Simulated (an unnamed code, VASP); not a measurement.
**One calculation of BeOs3, two programs**

Contents of INCAR:

```
SYSTEM = BeOs3
PREC = Accurate
ENCUT = 600
EDIFF = 1E-7
ISMEAR = 0
SIGMA = 0.1
LREAL = .False.
LASPH = .True.
NELM = 80
ALGO = Normal
ISIF = 3
LWAVE = .False.
LCHARG = .False.
GGA = PE
IBRION = 2
NSW = 90
EDIFFG = -0.04
```

Contents of KPOINTS:

```
Automatic mesh
0
Gamma
  6 6 6
  0 0 0
```

POSCAR

```
BeOs3
1.0
    3.5945454354      0.0000000000      0.0000000000
    0.0000000000      3.5945454354      0.0000000000
    0.0000000000      0.0000000000      3.5945454354
Be Os
1 3
Direct
    0.0000000000      0.0000000000      0.0000000000
    0.0000000000      0.5000000000      0.5000000000
    0.5000000000      0.0000000000      0.5000000000
    0.5000000000      0.5000000000      0.0000000000
```

Input for the unnamed code:

```yaml
crystal:
  lattice:
    - [3.5945454354, 0.0, 0.0]
    - [0.0, 3.5945454354, 0.0]
    - [0.0, 0.0, 3.5945454354]
  atoms:
    - { symbol: Be, position: [0.0, 0.0, 0.0] }
    - { symbol: Os, position: [0.0, 0.5, 0.5] }
    - { symbol: Os, position: [0.5, 0.0, 0.5] }
    - { symbol: Os, position: [0.5, 0.5, 0.0] }
basis:
  ecutwfc: 420
kpoints:
  mp_grid: { grid: [6, 6, 6] }
hamiltonian:
  xc: pbe
scf:
  occupations: { method: gaussian, width: 0.1 }
  lower_state_search: "off"
output:
  forces: true
  stress: true
  eigenvalues: true
relax:
  adjacent_minimum: "off"
  f_tol: 0.04
  max_steps: 70
  cell: { stress_tol: 0.4 }
```

Alike in both runs: task relaxation of cell and atoms; functional PBE; k mesh 6 × 6 × 6; occupations gaussian, width 0.1 eV; no spin polarisation.

|  | VASP | unnamed code |
| --- | --- | --- |
| version | VASP 6.6.1 | unnamed code |
| potentials or method | VASP PAW PBE potentials, release 64 (Be, Os), cutoff 600 eV | scalar-relativistic, plane waves, PAW |
| valence electrons in the cell | 26 | 50 |

```csv
,VASP,unnamed code,unnamed code less VASP
"gap on the k mesh at the Fermi level, each at its own relaxed structure (eV)",none,none,-
relaxed volume (Å³/atom),13.38,13.39,+0.009
relaxed length of the cell vector where the two differ most in proportion (Å),3.769,3.770,+0.0008
```

A gap of «none» marks a metal or a gap that the smearing closes. VASP's potentials hold 26 valence electrons a cell and the unnamed code's 50, so a difference there can come from the potentials and not from the codes.

Spin-orbit coupling is off throughout. Noted on VASP's run: the volume moved by over 15 %.

Time and hardware:

|  | unnamed code | VASP |
| --- | --- | --- |
| wall time | 5.1 s | not given |
| run on | 1 thread | 1 core |
| processor | Arm Neoverse V2 | Intel Xeon 6975P-C |
| launch command | `dft run input.yaml --threads 1 --pin off --max-ram 2560MiB --backend cpu --events-out ev --progress --plain --runs-dir out` | `mpirun -np 1 vasp_std > vasp.out` |

Each time is that of a single run on a host shared with other jobs, which can slow it. The unnamed code's time covers its whole relaxation, of 3 steps. The unnamed code was a development build.
